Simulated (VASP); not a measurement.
# Ti (P6_3/mmc) in VASP: single point with r2SCAN

Aim: the single point of Ti with r2SCAN.

All numbers are computed with VASP 6.6.1; they aren't measurements. Logs are shortened: lines on timing, memory, paths and dates and some standing lists are left out, and cuts for length are marked.

## (1) The cell of the first run

The structure is hexagonal, space group P6_3/mmc (No. 194). Conventional cell: a = 2.950 Å, b = 2.950 Å, c = 4.680 Å, α = 90.00°, β = 90.00°, γ = 120.00°. Within 3.8 Å of Ti (site symmetry -6m2) lie 12 Ti at 2.89 to 2.95 Å.

## (2) Single point, r2SCAN

File POSCAR:

```
Ti
1.0
    2.9500000000      0.0000000000      0.0000000000
   -1.4750000000      2.5547749412      0.0000000000
    0.0000000000      0.0000000000      4.6800000000
Ti
2
Direct
    0.3333333333      0.6666666667      0.2500000000
    0.6666666667      0.3333333333      0.7500000000
```

File INCAR.step1:

```
SYSTEM = Ti
PREC = Accurate
ENCUT = 550
ISMEAR = 0
SIGMA = 0.1
LREAL = .FALSE.
LASPH = .TRUE.
NELM = 120
NBANDS = 19
GGA = PE
ALGO = Normal
EDIFF = 1E-5
LWAVE = .TRUE.
LCHARG = .FALSE.
GGA_COMPAT = .FALSE.
```

File INCAR.step2:

```
SYSTEM = Ti
PREC = Accurate
ENCUT = 550
EDIFF = 1E-6
ISMEAR = 0
SIGMA = 0.1
LREAL = .FALSE.
LASPH = .TRUE.
NELM = 120
ALGO = Normal
ISIF = 2
LWAVE = .FALSE.
LCHARG = .FALSE.
METAGGA = R2SCAN
LMIXTAU = .TRUE.
NBANDS = 19
ISTART = 1
GGA_COMPAT = .FALSE.
```

File KPOINTS:

```
Automatic mesh
0
G
  6 6 4
  0 0 0
```

Potentials or basis: VASP PAW PBE potentials, release 64 (Ti_sv).

Run with:

```bash
> cat potpaw_PBE.64/Ti_sv/POTCAR > POTCAR
> cp INCAR.step1 INCAR
> mpirun -np 1 vasp_std > vasp.out
> cp INCAR.step2 INCAR
> mpirun -np 1 vasp_std > vasp.out
```

OUTCAR:

```text
SYSTEM = Ti
   PREC = Accurate
   ENCUT = 550
   EDIFF = 1E-6
   ISMEAR = 0
   LREAL = .FALSE.
   LASPH = .TRUE.
   NELM = 120
   ISIF = 2
   METAGGA = R2SCAN
   ISTART = 1

 ion  position               nearest neighbor table
   1  0.333  0.667  0.250-   2 2.89   2 2.89   2 2.89   2 2.89   2 2.89   2 2.89
   2  0.667  0.333  0.750-   1 2.89   1 2.89   1 2.89   1 2.89   1 2.89   1 2.89

  LATTYP: Found a hexagonal cell.
 ALAT       =     2.9500000000
 C/A-ratio  =     1.5864406780

  Lattice vectors:

 A1 = (   2.9500000000,   0.0000000000,   0.0000000000)
 A2 = (  -1.4750000000,   2.5547749412,   0.0000000000)
 A3 = (   0.0000000000,   0.0000000000,   4.6800000000)

Analysis of symmetry for initial positions (statically):
=====================================================================
 Subroutine PRICEL returns:
 Original cell was already a primitive cell.

 Routine SETGRP: Setting up the symmetry group for a
 hexagonal supercell.

 Subroutine GETGRP returns: Found 24 space group operations
 (whereof 12 operations were pure point group operations)
 out of a pool of 24 trial point group operations.

The static configuration has the point symmetry D_3d.
 The point group associated with its full space group is D_6h.

Analysis of symmetry for dynamics (positions and initial velocities):
=====================================================================
 Subroutine PRICEL returns:
 Original cell was already a primitive cell.

 Routine SETGRP: Setting up the symmetry group for a
 hexagonal supercell.

 Subroutine GETGRP returns: Found 24 space group operations
 (whereof 12 operations were pure point group operations)
 out of a pool of 24 trial point group operations.

The dynamic configuration has the point symmetry D_3d.
 The point group associated with its full space group is D_6h.

 Subroutine INISYM returns: Found 24 space group operations
 (whereof 12 operations are pure point group operations),
 and found     1 'primitive' translations

----------------------------------------------------------------------------------------

                                     Primitive cell

  volume of cell :      35.2712

  direct lattice vectors                    reciprocal lattice vectors
     2.950000000  0.000000000  0.000000000     0.338983051  0.195711956  0.000000000
    -1.475000000  2.554774941  0.000000000     0.000000000  0.391423911  0.000000000
     0.000000000  0.000000000  4.680000000     0.000000000  0.000000000  0.213675214

  length of vectors
     2.950000000  2.950000000  4.680000000     0.391423911  0.391423911  0.213675214
[... 76 lines left out ...]
   NELM   =    120;   NELMIN=  2; NELMDL=  0     # of ELM steps
   EDIFF  = 0.1E-05   stopping-criterion for ELM
   LREAL  =      F    real-space projection
   EDIFFG = 0.1E-04   stopping-criterion for IOM
   NSW    =      0    number of steps for IOM
   IBRION =     -1    ionic relax: 0-MD 1-quasi-New 2-CG
   NFREE  =      0    steps in history (QN), initial steepest desc. (CG)
   ISIF   =      2    stress and relaxation
   ISYM   =      2    0-nonsym 1-usesym 2-fastsym
   POTIM  = 0.5000    time-step for ionic-motion
   TEBEG  =    0.0;   TEEND  =   0.0 temperature during run
   PSTRESS=    0.0 pullay stress
   NELECT =      24.0000    total number of electrons
   NUPDOWN=      -1.0000    fix difference up-down
   EMIN   =  10.00;   EMAX   =-10.00  energy-range for DOS
   EFERMI =   0.00;   METHOD = LEGACY
   ISMEAR =     0;   SIGMA  =   0.10  broadening in eV -4-tet -1-fermi 0-gaus
   EFERMI_NEDOS =   21; number of points for ismear=-14 and -15
   IALGO  =     38    algorithm
   IMIX   =      4    mixing-type and parameters
     AMIX     =   0.40;   BMIX     =  1.00
     AMIX_MAG =   1.60;   BMIX_MAG =  1.00
  volume/ion in A,a.u.               =      17.64       119.01
  Fermi-wavevector in a.u.,A,eV,Ry     =   1.439920  2.721055 28.209912  2.073370
  Thomas-Fermi vector in A             =   2.558722
   LORBIT       =      0    0 simple, 1 ext, 2 COOP (PROOUT), +10 PAW based schemes
   METAGGA = R2SCAN    functional components
   LHFCALC =     F    Hartree Fock is set to
   AEXX    =    0.0000 exact exchange contribution
   IVDW    =     0    specifies the selected vdW correction
   LEPSILON=     F    determine dielectric tensor
   LRPA    =     F    only Hartree local field effects (RPA)
 non-spin polarized calculation
 Gauss-broadening in eV      SIGMA  =   0.10
  energy-cutoff  :      550.00
  volume of cell :       35.27
 maximum number of plane-waves:      1085
 NGX is ok and might be reduce to    24

 number of electron      24.0000002 magnetization

 Free energy of the ion-electron system (eV)
  ---------------------------------------------------
  ext. energy  EPLUGINS =         0.00000000
  ---------------------------------------------------
  free energy    TOTEN  =       -25.88778181 eV

  energy without entropy =      -25.87033463  energy(sigma->0) =      -25.87905822

 E-fermi :   8.2955     XC(G=0): -12.3185

 val. band max:        8.2612745795   @ k =   0.1667   0.0000   0.0000
 cond. band min:       8.2954966787   @ k =   0.0000   0.0000   0.5000
 fundamental gap:      0.0342220992
 Fermi energy:         8.2954758400

 k-point     1 :       0.0000    0.0000    0.0000
  band No.  band energies     occupation
      1     -51.0319      2.00000
      2     -50.8978      2.00000
      3     -26.5635      2.00000
      4     -25.9409      2.00000
      5     -25.9409      2.00000
      6     -25.8641      2.00000
[... 439 lines left out ...]
      6     -26.2092      2.00000
[... 11 lines left out ...]
     18      11.5029      0.00000
     19      15.1132      0.00000

------------------------ aborting loop because EDIFF is reached ----------------------------------------

  FORCE on cell =-STRESS in cart. coord.  units (eV):
  Direction    XX          YY          ZZ          XY          YZ          ZX
  --------------------------------------------------------------------------------------
  -------------------------------------------------------------------------------------
  Total       -0.4091346     -0.4091346     -0.1986252      0.0000000      0.0000000      0.0000000
  in kB      -18.5847291    -18.5847291     -9.0224508      0.0000000      0.0000000      0.0000000
  external PRESSURE =     -15.3973030 kB  Pullay stress =       0.0000000 kB

 VOLUME and BASIS-vectors are now :
 -----------------------------------------------------------------------------
  energy-cutoff  :      550.00
  volume of cell :       35.27
      direct lattice vectors                 reciprocal lattice vectors
     2.950000000  0.000000000  0.000000000     0.338983051  0.195711956  0.000000000
    -1.475000000  2.554774941  0.000000000     0.000000000  0.391423911  0.000000000
     0.000000000  0.000000000  4.680000000     0.000000000  0.000000000  0.213675214

 POSITION                                       TOTAL-FORCE (eV/Angst)
 -----------------------------------------------------------------------------------
     -0.00000      1.70318      1.17000        -0.000000      0.000000      0.000000
      1.47500      0.85159      3.51000         0.000000      0.000000      0.000000
 -----------------------------------------------------------------------------------
    total drift:                               -0.000000      0.000000     -0.000000

  FREE ENERGIE OF THE ION-ELECTRON SYSTEM (eV)
  ---------------------------------------------------
  free  energy   TOTEN  =       -25.8877818121 eV

  energy  without entropy=      -25.8703346253  energy(sigma->0) =      -25.87905822
```

Wall time 55 s (1 thread of Intel Xeon 8481C, shared host); peak memory 0.16 GiB.

Results:

| Item | Value |
| --- | --- |
| Free energy | -25.8878 eV |
| Pressure | -1.5 GPa |
| Band gap on the k mesh | zero (bands 12 and 13 overlap by 1.21 eV) |

Stress tensor (GPa, compression positive):
```
-1.86  0.00  0.00
 0.00 -1.86  0.00
 0.00  0.00 -0.90
```

Caveat: the k points lie up to 0.41 Å⁻¹ apart, too coarse for converged energies and pressures of a metal; the PAW data sets were made with another functional, which shifts forces and pressure a little.

The gap in the log of VASP goes by the Fermi energy; the results here count the filled bands.